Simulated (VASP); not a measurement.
## KZnCl3: single point with HSE06

Crystal: KZnCl3.

```xyz
5
Lattice="4.9001 0.0000 0.0000 0.0000 4.9001 0.0000 0.0000 0.0000 4.9001" Properties=species:S:1:pos:R:3 pbc="T T T"
K     0.0000    0.0000    0.0000
Zn    2.4501    2.4501    2.4501
Cl    2.4501    2.4501    0.0000
Cl    2.4501    0.0000    2.4501
Cl    0.0000    2.4501    2.4501
```

```
Program             : VASP 6.6.1
Task                : single point
Functional          : HSE06
Potentials or basis : VASP PAW PBE potentials, release 64 (K_sv, Zn, Cl)
Cutoff              : 400 eV
k mesh              : 2 × 2 × 2
Occupations         : gaussian, width 0.01 eV
Spin                : no spin polarisation
```

```json
{"Pressure": "0.9 GPa", "Band gap on the k mesh": "3.08 eV (least direct gap 3.58 eV)"}
```

Levels at points of the mesh, in eV from the valence-band top:
| k point | band 19 | band 20 | band 21 | band 22 | band 23 | band 24 |
| --- | --- | --- | --- | --- | --- | --- |
| (0.00, 0.00, 0.00) | -0.49 | -0.49 | -0.49 | 3.08 | 6.91 | 8.48 |
| (0.50, 0.00, 0.00) | -1.14 | -0.69 | -0.69 | 6.12 | 8.95 | 9.13 |
| (0.50, 0.50, 0.00) | -1.23 | -0.05 | -0.02 | 8.30 | 9.09 | 9.09 |
| (0.50, 0.50, 0.50) | 0.00 | 0.00 | 0.00 | 7.88 | 7.88 | 7.88 |

Run time: 2.1 min on 1 thread of Intel(R) Xeon(R) Processor (Emerald Rapids) (shared host), peak memory 0.3 GiB.

Caveat: the k points lie up to 0.64 Å⁻¹ apart; the PAW data sets were made with another functional, which shifts forces and pressure a little. A k mesh can miss the band edges.
